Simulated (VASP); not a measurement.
# InBiO2 (P4/mmm) in VASP: further runs

InBiO2 is run at these levels: PBE; tasks: relaxation of cell and atoms.

Everything below comes from runs of VASP 6.6.1. Logs are shortened: lines on timing, memory, paths and dates and some standing lists are left out, and cuts for length are marked.

## Step 1: The cell of the first run

Symmetry: P4/mmm, No. 123, tetragonal system. Conventional cell: a = 4.551 Å, b = 4.551 Å, c = 4.808 Å, α = 90.00°, β = 90.00°, γ = 90.00°. Within 3.4 Å of In (site symmetry 4/mmm) lie 2 Bi at 2.40 Å and 8 O at 3.31 Å. Bi (site symmetry 4/mmm) has 4 O at 2.28 Å and 2 In at 2.40 Å within 3.0 Å. Within 3.0 Å of O (site symmetry mmm) lie 2 Bi at 2.28 Å.

The cell was generated, and may not be a known phase.

## Step 2: Relaxation of cell and atoms, PBE

File INCAR:

```
  PREC = Accurate
  ENCUT = 600
  EDIFF = 1E-7
  ISMEAR = 0
  SIGMA = 0.15
  LREAL = False
  LASPH = True
  NELM = 120
  ALGO = Normal
  ISIF = 3
  LWAVE = False
  LCHARG = False
  GGA = PE
  IBRION = 2
  NSW = 36
  EDIFFG = -0.08
  GGA_COMPAT = False
  NELMIN = 4
```

File KPOINTS:

```
regular mesh
0
Gamma
  3 3 3
```

File POSCAR:

```
InBiO2
1.0
    4.5508801200      0.0000000000      0.0000000000
    0.0000000000      4.5508801200      0.0000000000
    0.0000000000      0.0000000000      4.8083855100
In Bi O
1 1 2
Direct
    0.0000000000      0.0000000000      0.5000000000
    0.0000000000      0.0000000000      0.0000000000
    0.0000000000      0.5000000000      0.0000000000
    0.5000000000      0.0000000000      0.0000000000
```

Potentials or basis: VASP PAW PBE potentials, release 64 (In_d, Bi_d, O).

On the command line:

```console
> cat potpaw_PBE.64/In_d/POTCAR potpaw_PBE.64/Bi_d/POTCAR potpaw_PBE.64/O/POTCAR > POTCAR
> mpirun -np 1 vasp_std > vasp.out
```

OUTCAR:

```text
PREC = Accurate
   ENCUT = 600
   EDIFF = 1E-7
   ISMEAR = 0
   LREAL = False
   LASPH = True
   NELM = 120
   ISIF = 3
   GGA = PE
   IBRION = 2
   NSW = 36
   EDIFFG = -0.08
   NELMIN = 4

 ion  position               nearest neighbor table
   1  0.000  0.000  0.500-   2 2.40   2 2.40
   2  0.000  0.000  0.000-   3 2.28   4 2.28   3 2.28   4 2.28   1 2.40   1 2.40
   3  0.000  0.500  0.000-   2 2.28   2 2.28
   4  0.500  0.000  0.000-   2 2.28   2 2.28

  LATTYP: Found a simple tetragonal cell.
 ALAT       =     4.5508801200
 C/A-ratio  =     1.0565836461

  Lattice vectors:

 A1 = (   4.5508801200,   0.0000000000,   0.0000000000)
 A2 = (   0.0000000000,   4.5508801200,   0.0000000000)
 A3 = (   0.0000000000,   0.0000000000,   4.8083855100)

Analysis of symmetry for initial positions (statically):
=====================================================================
 Subroutine PRICEL returns:
 Original cell was already a primitive cell.

 Routine SETGRP: Setting up the symmetry group for a
 simple tetragonal supercell.

 Subroutine GETGRP returns: Found 16 space group operations
 (whereof 16 operations were pure point group operations)
 out of a pool of 16 trial point group operations.

The static configuration has the point symmetry D_4h.

Analysis of symmetry for dynamics (positions and initial velocities):
=====================================================================
 Subroutine PRICEL returns:
 Original cell was already a primitive cell.

 Routine SETGRP: Setting up the symmetry group for a
 simple tetragonal supercell.

 Subroutine GETGRP returns: Found 16 space group operations
 (whereof 16 operations were pure point group operations)
 out of a pool of 16 trial point group operations.

The dynamic configuration has the point symmetry D_4h.

 Subroutine INISYM returns: Found 16 space group operations
 (whereof 16 operations are pure point group operations),
 and found     1 'primitive' translations

----------------------------------------------------------------------------------------

                                     Primitive cell

  volume of cell :      99.5841

  direct lattice vectors                    reciprocal lattice vectors
     4.550880120  0.000000000  0.000000000     0.219737715  0.000000000  0.000000000
     0.000000000  4.550880120  0.000000000     0.000000000  0.219737715  0.000000000
     0.000000000  0.000000000  4.808385510     0.000000000  0.000000000  0.207970014

  length of vectors
     4.550880120  4.550880120  4.808385510     0.219737715  0.219737715  0.207970014

  position of ions in fractional coordinates (direct lattice)
     0.000000000  0.000000000  0.500000000
     0.000000000  0.000000000  0.000000000
     0.000000000  0.500000000  0.000000000
     0.500000000  0.000000000  0.000000000

  ion indices of the primitive-cell ions
   primitive index   ion index
                 1           1
                 2           2
                 3           3
                 4           4

----------------------------------------------------------------------------------------

 KPOINTS: regular mesh

Automatic generation of k-mesh.
 Grid dimensions read from file:
 generate k-points for:    3    3    3

 Generating k-lattice:

  Cartesian coordinates                     Fractional coordinates (reciprocal lattice)
     0.073245905  0.000000000  0.000000000     0.333333333  0.000000000  0.000000000
     0.000000000  0.073245905  0.000000000     0.000000000  0.333333333  0.000000000
     0.000000000  0.000000000  0.069323338     0.000000000  0.000000000  0.333333333

  Length of vectors
     0.073245905  0.073245905  0.069323338

  Shift w.r.t. Gamma in fractional coordinates (k-lattice)
     0.000000000  0.000000000  0.000000000

 Subroutine IBZKPT returns following result:
 ===========================================

 Found      6 irreducible k-points:

 Following reciprocal coordinates:
            Coordinates               Weight
  0.000000  0.000000  0.000000      1.000000
  0.333333  0.000000  0.000000      4.000000
  0.333333  0.333333  0.000000      4.000000
  0.000000  0.000000  0.333333      2.000000
  0.333333  0.000000  0.333333      8.000000
  0.333333  0.333333  0.333333      8.000000
   k-points           NKPTS =      6   k-points in BZ     NKDIM =      6   number of bands    NBANDS=     24
   number of dos      NEDOS =    301   number of ions     NIONS =      4
   total plane-waves  NPLWV =  51840
   dimension x,y,z NGX =    36 NGY =   36 NGZ =   40
   dimension x,y,z NGXF=    72 NGYF=   72 NGZF=   80
   ions per type =               1   1   2
   NGX,Y,Z   is equivalent  to a cutoff of  13.15, 13.15, 13.83 a.u.
   NGXF,Y,Z  is equivalent  to a cutoff of  26.30, 26.30, 27.66 a.u.
 SYSTEM =  unknown system
   PREC   = accura    normal or accurate (medium, high low for compatibility)
   ISTART =      0    job   : 0-new  1-cont  2-samecut
   ICHARG =      2    charge: 1-file 2-atom 10-const
   ISPIN  =      1    spin polarized calculation?
   LNONCOLLINEAR =      F non collinear calculations
   LSORBIT =      F    spin-orbit coupling
   LASPH  =      T    aspherical Exc in radial PAW
   ENCUT  =  600.0 eV  44.10 Ry    6.64 a.u.   9.09  9.09  9.60*2*pi/ulx,y,z
   NELM   =    120;   NELMIN=  4; NELMDL= -5     # of ELM steps
   EDIFF  = 0.1E-06   stopping-criterion for ELM
   LREAL  =      F    real-space projection
   EDIFFG = -.8E-01   stopping-criterion for IOM
   NSW    =     36    number of steps for IOM
   IBRION =      2    ionic relax: 0-MD 1-quasi-New 2-CG
   NFREE  =      1    steps in history (QN), initial steepest desc. (CG)
   ISIF   =      3    stress and relaxation
   ISYM   =      2    0-nonsym 1-usesym 2-fastsym
   POTIM  = 0.5000    time-step for ionic-motion
   TEBEG  =    0.0;   TEEND  =   0.0 temperature during run
   PSTRESS=    0.0 pullay stress
   NELECT =      40.0000    total number of electrons
   NUPDOWN=      -1.0000    fix difference up-down
   EMIN   =  10.00;   EMAX   =-10.00  energy-range for DOS
   EFERMI =   0.00;   METHOD = LEGACY
   ISMEAR =     0;   SIGMA  =   0.15  broadening in eV -4-tet -1-fermi 0-gaus
   EFERMI_NEDOS =   21; number of points for ismear=-14 and -15
   IALGO  =     38    algorithm
   IMIX   =      4    mixing-type and parameters
     AMIX     =   0.40;   BMIX     =  1.00
     AMIX_MAG =   1.60;   BMIX_MAG =  1.00
  volume/ion in A,a.u.               =      24.90       168.01
  Fermi-wavevector in a.u.,A,eV,Ry     =   1.207901  2.282603 19.851250  1.459026
  Thomas-Fermi vector in A             =   2.343525
   LORBIT       =      0    0 simple, 1 ext, 2 COOP (PROOUT), +10 PAW based schemes
   GGA     = PE    functional components
   LHFCALC =     F    Hartree Fock is set to
   AEXX    =    0.0000 exact exchange contribution
   IVDW    =     0    specifies the selected vdW correction
   LEPSILON=     F    determine dielectric tensor
   LRPA    =     F    only Hartree local field effects (RPA)
 conjugate gradient relaxation of ions
 non-spin polarized calculation
 Gauss-broadening in eV      SIGMA  =   0.15
  energy-cutoff  :      600.00
  volume of cell :       99.58
 maximum number of plane-waves:      3343
   NGX = 19   NGY = 19   NGZ = 19

--------------------------------------- Ionic step        1  -------------------------------------------

 number of electron      40.0000015 magnetization

 Free energy of the ion-electron system (eV)
  ---------------------------------------------------
  ext. energy  EPLUGINS =         0.00000000
  ---------------------------------------------------
  free energy    TOTEN  =       -14.29623497 eV

  energy without entropy =      -14.26655837  energy(sigma->0) =      -14.28139667

------------------------ aborting loop because EDIFF is reached ----------------------------------------

  FORCE on cell =-STRESS in cart. coord.  units (eV):
  Direction    XX          YY          ZZ          XY          YZ          ZX
  --------------------------------------------------------------------------------------
  -------------------------------------------------------------------------------------
  Total       -3.4593793     -3.4593793     27.3837703      0.0000000     -0.0000000      0.0000000
  in kB      -55.6568592    -55.6568592    440.5688171      0.0000000     -0.0000000      0.0000000
  external PRESSURE =     109.7516996 kB  Pullay stress =       0.0000000 kB

 VOLUME and BASIS-vectors are now :
 -----------------------------------------------------------------------------
  energy-cutoff  :      600.00
  volume of cell :       99.58
      direct lattice vectors                 reciprocal lattice vectors
     4.550880120  0.000000000  0.000000000     0.219737715  0.000000000  0.000000000
     0.000000000  4.550880120  0.000000000     0.000000000  0.219737715  0.000000000
     0.000000000  0.000000000  4.808385510     0.000000000  0.000000000  0.207970014
[... 153 lines left out ...]
 POSITION                                       TOTAL-FORCE (eV/Angst)
 -----------------------------------------------------------------------------------
      0.00000     -0.00000      2.99287        -0.000000     -0.000000      0.000000
      0.00000      0.00000      0.00000         0.000000     -0.000000      0.000000
      0.00000      2.20505      0.00000         0.000000      0.000000      0.000000
      2.20505      0.00000      0.00000        -0.000000     -0.000000      0.000000
 -----------------------------------------------------------------------------------
    total drift:                                0.000000      0.000000     -0.000000

  FREE ENERGIE OF THE ION-ELECTRON SYSTEM (eV)
  ---------------------------------------------------
  free  energy   TOTEN  =       -16.7252446927 eV

  energy  without entropy=      -16.7137803266  energy(sigma->0) =      -16.71951251

--------------------------------------- Ionic step        6  -------------------------------------------

 number of electron      39.9999982 magnetization

 Free energy of the ion-electron system (eV)
  ---------------------------------------------------
  ext. energy  EPLUGINS =         0.00000000
  ---------------------------------------------------
  free energy    TOTEN  =       -16.73131779 eV

  energy without entropy =      -16.72244541  energy(sigma->0) =      -16.72688160

 E-fermi :   2.2632     XC(G=0):  -7.7733

 val. band max:        2.0714247074   @ k =   0.3333   0.0000   0.0000
 cond. band min:       2.4246999077   @ k =   0.3333   0.0000   0.0000
 fundamental gap:      0.3532752003
 Fermi energy:         2.2632455235

 k-point     1 :       0.0000    0.0000    0.0000
  band No.  band energies     occupation
      1     -20.2582      2.00000
      2     -20.2151      2.00000
      3     -20.0101      2.00000
      4     -20.0101      2.00000
      5     -19.7834      2.00000
      6     -15.0283      2.00000
[... 16 lines left out ...]
     23       5.2262      0.00000
     24       8.0513      0.00000
[... 155 lines left out ...]
 POSITION                                       TOTAL-FORCE (eV/Angst)
 -----------------------------------------------------------------------------------
      4.37036      4.37036      2.98765         0.000000     -0.000000      0.000000
      0.00000      4.37036      0.00000        -0.000000      0.000000      0.000000
      0.00000      2.18518      5.97530        -0.000000      0.000000      0.000000
      2.18518      4.37036      0.00000        -0.000000      0.000000      0.000000
 -----------------------------------------------------------------------------------
    total drift:                                0.000000      0.000000      0.000000

  FREE ENERGIE OF THE ION-ELECTRON SYSTEM (eV)
  ---------------------------------------------------
  free  energy   TOTEN  =       -16.7313177914 eV

  energy  without entropy=      -16.7224454150  energy(sigma->0) =      -16.72688160

 reached required accuracy - stopping structural energy minimisation
```

Run time: 75 s. Hardware: 1 thread of Intel Xeon 8481C, shared host; peak memory 0.24 GiB.

What came out:

| Quantity | Value |
| --- | --- |
| Free energy | -16.7313 eV |
| Relaxed volume | 28.53 Å³/atom |
| Relaxed cell | a = 4.370 Å, b = 4.370 Å, c = 5.975 Å, α = 90.00°, β = 90.00°, γ = 90.00° |
| Space group after relaxing (to 0.1 Å) | P4/mmm (No. 123) |
| Energy gained by relaxing | 608.8 meV/atom |
| Ionic steps | 6 |
| Pressure after relaxing | 0.2 GPa |
| Band gap on the k mesh | 0.35 eV |

Step by step:
```tsv
step	energy change (eV)	largest force (eV/Å)	pressure (GPa)	volume (Å³)
1	0.0000	0.0000	10.98	99.58
2	-2.3016	0.0000	-1.58	121.65
3	-2.4101	0.0000	-0.39	114.72
4	-2.4291	0.0000	-0.84	116.73
5	-2.4290	0.0000	-0.78	116.42
6	-2.4351	0.0000	0.17	114.13
```

Final structure:
```
In Bi O
1.0
     4.37036    0.00000    0.00000
     0.00000    4.37036    0.00000
     0.00000    0.00000    5.97530
In Bi O
1 1 2
Direct
  0.00000 0.00000 0.50000
  0.00000 0.00000 0.00000
  0.00000 0.50000 0.00000
  0.50000 0.00000 0.00000
```

Caveat: the k points lie up to 0.48 Å⁻¹ apart in the final cell; a cell axis changed by over 15 % at a fixed basis, so the end point is rough; spin-orbit coupling is left out, which moves the levels of the heavy elements.

## Step 3: Relaxation of cell and atoms, PBE

This run uses another cell than the first one, of 18.01 Å³/atom.

File INCAR:

```
PREC = Accurate
ENCUT = 600
EDIFF = 1E-7
ISMEAR = 0
SIGMA = 0.15
LREAL = F
LASPH = T
NELM = 120
ALGO = Normal
ISIF = 3
LWAVE = F
LCHARG = F
GGA = PE
IBRION = 2
NSW = 36
EDIFFG = -0.08
GGA_COMPAT = F
NELMIN = 4
```

File KPOINTS:

```
Automatic mesh
0
Gamma
  4 4 3
```

File POSCAR:

```
InBiO2
1.0
    3.7076306300      0.0000000000      0.0000000000
    0.0000000000      3.7076306300      0.0000000000
    0.0000000000      0.0000000000      5.2397238700
In Bi O
1 1 2
Direct
    0.0000000000      0.0000000000      0.0000000000
    0.5000000000      0.5000000000      0.5000000000
    0.0000000000      0.0000000000      0.5000000000
    0.5000000000      0.5000000000      0.0000000000
```

Potentials or basis: VASP PAW PBE potentials, release 64 (In_d, Bi_d, O).

On the command line:

```console
> cat potpaw_PBE.64/In_d/POTCAR potpaw_PBE.64/Bi_d/POTCAR potpaw_PBE.64/O/POTCAR > POTCAR
> mpirun -np 1 vasp_std > vasp.out
```

OUTCAR:

```text
PREC = Accurate
   ENCUT = 600
   EDIFF = 1E-7
   ISMEAR = 0
   LREAL = F
   LASPH = T
   NELM = 120
   ISIF = 3
   GGA = PE
   IBRION = 2
   NSW = 36
   EDIFFG = -0.08
   NELMIN = 4

 ion  position               nearest neighbor table
   1  0.000  0.000  0.000-   3 2.62   3 2.62   4 2.62   4 2.62   4 2.62   4 2.62   2 3.71   2 3.71
                             2 3.71   2 3.71   2 3.71   2 3.71   2 3.71   2 3.71
   2  0.500  0.500  0.500-   4 2.62   4 2.62   3 2.62   3 2.62   3 2.62   3 2.62   1 3.71   1 3.71
                             1 3.71   1 3.71   1 3.71   1 3.71   1 3.71   1 3.71
   3  0.000  0.000  0.500-   1 2.62   1 2.62   2 2.62   2 2.62   2 2.62   2 2.62
   4  0.500  0.500  0.000-   2 2.62   2 2.62   1 2.62   1 2.62   1 2.62   1 2.62

  LATTYP: Found a simple tetragonal cell.
 ALAT       =     3.7076306300
 C/A-ratio  =     1.4132270425

  Lattice vectors:

 A1 = (   3.7076306300,   0.0000000000,   0.0000000000)
 A2 = (   0.0000000000,   3.7076306300,   0.0000000000)
 A3 = (   0.0000000000,   0.0000000000,   5.2397238700)

Analysis of symmetry for initial positions (statically):
=====================================================================
 Subroutine PRICEL returns:
 Original cell was already a primitive cell.
[... 152 lines left out ...]

--------------------------------------- Ionic step        1  -------------------------------------------

 number of electron      39.9999996 magnetization

 Free energy of the ion-electron system (eV)
  ---------------------------------------------------
  ext. energy  EPLUGINS =         0.00000000
  ---------------------------------------------------
  free energy    TOTEN  =       -19.15385561 eV

  energy without entropy =      -19.13402638  energy(sigma->0) =      -19.14394099

------------------------ aborting loop because EDIFF is reached ----------------------------------------

  FORCE on cell =-STRESS in cart. coord.  units (eV):
  Direction    XX          YY          ZZ          XY          YZ          ZX
  --------------------------------------------------------------------------------------
  -------------------------------------------------------------------------------------
  Total       -2.4970338     -2.4970338     -3.0229863      0.0000000      0.0000000      0.0000000
  in kB      -55.5435559    -55.5435559    -67.2427459      0.0000000      0.0000000      0.0000000
  external PRESSURE =     -59.4432859 kB  Pullay stress =       0.0000000 kB
[... 63 lines left out ...]
--------------------------------------- Ionic step        3  -------------------------------------------

 number of electron      39.9999981 magnetization

 Free energy of the ion-electron system (eV)
  ---------------------------------------------------
  ext. energy  EPLUGINS =         0.00000000
  ---------------------------------------------------
  free energy    TOTEN  =       -19.25026201 eV

  energy without entropy =      -19.23209361  energy(sigma->0) =      -19.24117781

 E-fermi :   8.0762     XC(G=0): -10.8730

 val. band max:        8.0601861248   @ k =   0.5000   0.2500   0.3333
 cond. band min:       8.4223888334   @ k =   0.2500   0.2500   0.3333
 fundamental gap:      0.3622027086
 Fermi energy:         8.0762137071

 k-point     1 :       0.0000    0.0000    0.0000
  band No.  band energies     occupation
      1     -16.0277      2.00000
      2     -16.0055      2.00000
      3     -15.9197      2.00000
      4     -15.9197      2.00000
      5     -15.8881      2.00000
      6     -11.2957      2.00000
[... 344 lines left out ...]
  FREE ENERGIE OF THE ION-ELECTRON SYSTEM (eV)
  ---------------------------------------------------
  free  energy   TOTEN  =       -19.2502620068 eV

  energy  without entropy=      -19.2320936052  energy(sigma->0) =      -19.24117781

 reached required accuracy - stopping structural energy minimisation
```

CONTCAR:

```text
InBiO2
   1.00000000000000
     3.6285645907915569    0.0000000000000000    0.0000000000000000
     0.0000000000000000    3.6285645907915569    0.0000000000000000
     0.0000000000000000    0.0000000000000000    5.1044500723044530
  In              Bi              O
     1     1     2
Direct
     0.0000000000000000    0.0000000000000000    0.0000000000000000
     0.5000000000000000    0.5000000000000000    0.5000000000000000
     0.0000000000000000    0.0000000000000000    0.5000000000000000
     0.5000000000000000    0.5000000000000000    0.0000000000000000

  0.00000000E+00  0.00000000E+00  0.00000000E+00
  0.00000000E+00  0.00000000E+00  0.00000000E+00
  0.00000000E+00  0.00000000E+00  0.00000000E+00
  0.00000000E+00  0.00000000E+00  0.00000000E+00
```

Wall time 1.9 min (1 thread of Intel Xeon (Emerald Rapids), shared host); peak memory 0.21 GiB.

Results:

```yaml
Free_energy: -19.2503 eV
Relaxed_volume: 16.80 Å³/atom
Relaxed_cell: a = 3.629 Å, b = 3.629 Å, c = 5.104 Å, α = 90.00°, β = 90.00°, γ = 90.00°
Space_group_after_relaxing_to_0.1_Å: P4/mmm (No. 123)
Energy_gained_by_relaxing: 24.1 meV/atom
Ionic_steps: 3
Pressure_after_relaxing: 0.0 GPa
Band_gap_on_the_k_mesh: zero (bands 20 and 21 overlap by 0.12 eV)
```

Step by step:
```tsv
step	energy change (eV)	largest force (eV/Å)	pressure (GPa)	volume (Å³)
1	0.0000	0.0000	-5.94	72.03
2	-0.0779	0.0000	3.21	65.28
3	-0.0964	0.0000	0.04	67.21
```

Final structure:
```
CELL_PARAMETERS angstrom
3.62856 0.00000 0.00000
0.00000 3.62856 0.00000
0.00000 0.00000 5.10445
ATOMIC_POSITIONS crystal
In 0.00000 0.00000 0.00000
Bi 0.50000 0.50000 0.50000
O 0.00000 0.00000 0.50000
O 0.50000 0.50000 0.00000
```

Caveat: the k points lie up to 0.43 Å⁻¹ apart in the final cell; spin-orbit coupling is left out, which moves the levels of the heavy elements.

(Part 1 of 2 ends here.)

The gap in the log of VASP goes by the Fermi energy; the results here count the filled bands.